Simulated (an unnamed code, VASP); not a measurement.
# Two plane-wave programs on Cd3Cl2

File INCAR:

```
SYSTEM = Cd3Cl2
ALGO = Normal ; EDIFF = 1E-7
EDIFFG = -0.04 ; ENCUT = 600
GGA = PE ; IBRION = 2
ISIF = 3 ; ISMEAR = 0
LASPH = .True. ; LCHARG = .False.
LREAL = .False. ; LWAVE = .False.
NELM = 100 ; NSW = 90
PREC = Accurate ; SIGMA = 0.1
```

File KPOINTS:

```
k-points
0
Gamma
  3 3 3
  0 0 0
```

Contents of POSCAR:

```
Cd3Cl2
1.0
    3.4154030139      1.9718838494      6.2165463784
   -3.4154030139      1.9718838494      6.2165463784
    0.0000000000     -3.9437676990      6.2165463784
Cd Cl
6 4
Direct
    0.0562500000      0.4437500000      0.7500000000
    0.7500000000      0.0562500000      0.4437500000
    0.4437500000      0.7500000000      0.0562500000
    0.9437500000      0.5562500000      0.2500000000
    0.2500000000      0.9437500000      0.5562500000
    0.5562500000      0.2500000000      0.9437500000
    0.8521800000      0.8521800000      0.8521800000
    0.6478200000      0.6478200000      0.6478200000
    0.1478200000      0.1478200000      0.1478200000
    0.3521800000      0.3521800000      0.3521800000
```

Input for the unnamed code:

```yaml
crystal:
  lattice:
    - [3.4154030139, 1.9718838494, 6.2165463784]
    - [-3.4154030139, 1.9718838494, 6.2165463784]
    - [0.0, -3.943767699, 6.2165463784]
  atoms:
    - { symbol: Cd, position: [0.05625, 0.44375, 0.75] }
    - { symbol: Cd, position: [0.75, 0.05625, 0.44375] }
    - { symbol: Cd, position: [0.44375, 0.75, 0.05625] }
    - { symbol: Cd, position: [0.94375, 0.55625, 0.25] }
    - { symbol: Cd, position: [0.25, 0.94375, 0.55625] }
    - { symbol: Cd, position: [0.55625, 0.25, 0.94375] }
    - { symbol: Cl, position: [0.85218, 0.85218, 0.85218] }
    - { symbol: Cl, position: [0.64782, 0.64782, 0.64782] }
    - { symbol: Cl, position: [0.14782, 0.14782, 0.14782] }
    - { symbol: Cl, position: [0.35218, 0.35218, 0.35218] }
basis:
  ecutwfc: 420
kpoints:
  mp_grid: { grid: [3, 3, 3] }
hamiltonian:
  xc: pbe
scf:
  occupations: { method: gaussian, width: 0.1 }
  lower_state_search: "off"
output:
  forces: true
  stress: true
  eigenvalues: true
relax:
  adjacent_minimum: "off"
  f_tol: 0.04
  max_steps: 70
  cell: { stress_tol: 0.4 }
```

Alike in both runs: task relaxation of cell and atoms; functional PBE; k mesh 3 × 3 × 3; occupations gaussian, width 0.1 eV; no spin polarisation.

|  | VASP | unnamed code |
| --- | --- | --- |
| version | VASP 6.6.1 | unnamed code |
| potentials or method | VASP PAW PBE potentials, release 64 (Cd, Cl) | scalar-relativistic, plane waves, PAW |
| plane-wave cutoff (eV) | 600 | 420 |
| valence electrons in the cell | 100 | 148 |

|  | VASP | unnamed code | unnamed code less VASP |
| --- | --- | --- | --- |
| gap on the k mesh at the Fermi level, each at its own relaxed structure (eV) | none | none | - |
| relaxed volume (Å³/atom) | 30.09 | 29.77 | -0.317 |
| relaxed length of the cell vector where the two differ most in proportion (Å) | 7.046 | 6.986 | -0.0595 |

A gap of «none» marks a metal or a gap that the smearing closes. VASP's potentials hold 100 valence electrons a cell and the unnamed code's 148, so a difference there can come from the potentials and not from the codes.

The k mesh is coarse, so the values compare programs but aren't converged. Noted on VASP's run: the volume moved by over 15 %.

How long it took:

|  | unnamed code | VASP |
| --- | --- | --- |
| wall time | 129 s | not given |
| run on | 1 thread | 1 core |
| processor | Arm Neoverse V2 | Intel Xeon 6975P-C (Granite Rapids) |
| launch command | `dft run input.yaml --threads 1 --pin off --max-ram 2560MiB --backend cpu --events-out ev --progress --plain --runs-dir out` | `mpirun -np 1 vasp_std > vasp.out` |

Each run was timed once on a shared host, so it is rough. The unnamed code's time covers its whole relaxation, of 14 steps. The unnamed code was a development build.
